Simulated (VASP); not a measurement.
Write the native input for VASP 6.6.1 that does the following.

```
Task                   : single point
Functional             : r2SCAN
Potentials or basis    : VASP PAW PBE potentials, release 64 (Ni, O)
Cutoff                 : 660 eV
k mesh                 : 8 × 8 × 8
Occupations            : gaussian, width 0.05 eV
Spin                   : collinear spin, ferromagnetic start
Starting moments       : [1.83, 0.34] μB
Hubbard terms          : Ni d U = 2.0 eV
Dipole correction      : no
Further INCAR settings : ALGO = Normal; EDIFF = 1e-06; NBANDS = 19
```

The system is NiO.

```
Ni O
1.0
     0.00000    2.09131    2.09131
     2.09131    0.00000    2.09131
     2.09131    2.09131    0.00000
Ni O
1 1
Direct
  0.00000 0.00000 0.00000
  0.50000 0.50000 0.50000
```

One way to write it, as run:

POSCAR

```
NiO
1.0
    0.0000000000      2.0913095100      2.0913095100
    2.0913095100      0.0000000000      2.0913095100
    2.0913095100      2.0913095100      0.0000000000
Ni O
1 1
Direct
    0.0000000000      0.0000000000      0.0000000000
    0.5000000000      0.5000000000      0.5000000000
```

INCAR.step1

```
SYSTEM = NiO
PREC     = Accurate       ! precision mode
ENCUT    = 660            ! plane-wave cutoff, eV
ISMEAR   = 0              ! smearing method
SIGMA    = 0.05           ! smearing width, eV
LREAL    = .False.        ! projectors in reciprocal space
LASPH    = .True.         ! aspherical terms in the spheres
NELM     = 200            ! most SCF steps
ISPIN    = 2              ! spin polarisation
MAGMOM   = 1.83 0.34      ! initial moments
LMAXMIX  = 4              ! l up to which the mixer works
LDAU     = .True.         ! DFT+U
LDAUTYPE = 2            
LDAUL    = 2 -1           ! shell
LDAUU    = 2 0            ! U, eV
LDAUJ    = 0 0          
NBANDS   = 19             ! bands
GGA      = PE             ! functional
ALGO     = Normal         ! electronic algorithm
EDIFF    = 1E-5           ! SCF threshold, eV
LWAVE    = .True.         ! write WAVECAR
LCHARG   = .False.        ! write CHGCAR
GGA_COMPAT= .False.
```

INCAR.step2

```
SYSTEM = NiO
PREC     = Accurate       ! precision mode
ENCUT    = 660            ! plane-wave cutoff, eV
EDIFF    = 1E-6           ! SCF threshold, eV
ISMEAR   = 0              ! smearing method
SIGMA    = 0.05           ! smearing width, eV
LREAL    = .False.        ! projectors in reciprocal space
LASPH    = .True.         ! aspherical terms in the spheres
NELM     = 200            ! most SCF steps
ALGO     = Normal         ! electronic algorithm
ISIF     = 2              ! what is computed and relaxed
LWAVE    = .False.        ! write WAVECAR
LCHARG   = .True.         ! write CHGCAR
ISPIN    = 2              ! spin polarisation
MAGMOM   = 1.83 0.34      ! initial moments
LORBIT   = 11             ! projections on sites
LMAXMIX  = 4              ! l up to which the mixer works
LDAU     = .True.         ! DFT+U
LDAUTYPE = 2            
LDAUL    = 2 -1           ! shell
LDAUU    = 2 0            ! U, eV
LDAUJ    = 0 0          
LDAUPRINT= 1            
METAGGA  = R2SCAN         ! meta-GGA
LMIXTAU  = .True.       
LELF     = .True.         ! ELF
LVHAR    = .True.       
NBANDS   = 19             ! bands
ISTART   = 1            
GGA_COMPAT= .False.
```

KPOINTS

```
Automatic mesh
0
Gamma
  8 8 8
  0 0 0
```

Potentials or basis: VASP PAW PBE potentials, release 64 (Ni, O).

The run is started by

```sh
$ cat potpaw_PBE.64/Ni/POTCAR potpaw_PBE.64/O/POTCAR > POTCAR
$ cp INCAR.step1 INCAR
$ mpirun -np 1 vasp_std > vasp.out
$ cp INCAR.step2 INCAR
$ mpirun -np 1 vasp_std > vasp.out
```

Results of the run:

```yaml
Pressure: -0.5 GPa
Band_gap_on_the_k_mesh: 1.81 eV (least direct gap 2.78 eV)
Net_moment: 2.00 μB per cell
Site_moments: Ni +1.76; O +0.23 μB
Valence_electrons_inside_the_program's_atomic_spheres: Ni 8.93; O 5.06
```

Caveat: the PAW data sets were made with another functional, which shifts forces and pressure a little; a cell with one magnetic atom can't hold antiferromagnetic order, which such compounds often take.

Wall time 3.9 min on 1 thread of Intel Xeon 8481C, with other jobs on the host, peak memory 0.19 GiB.
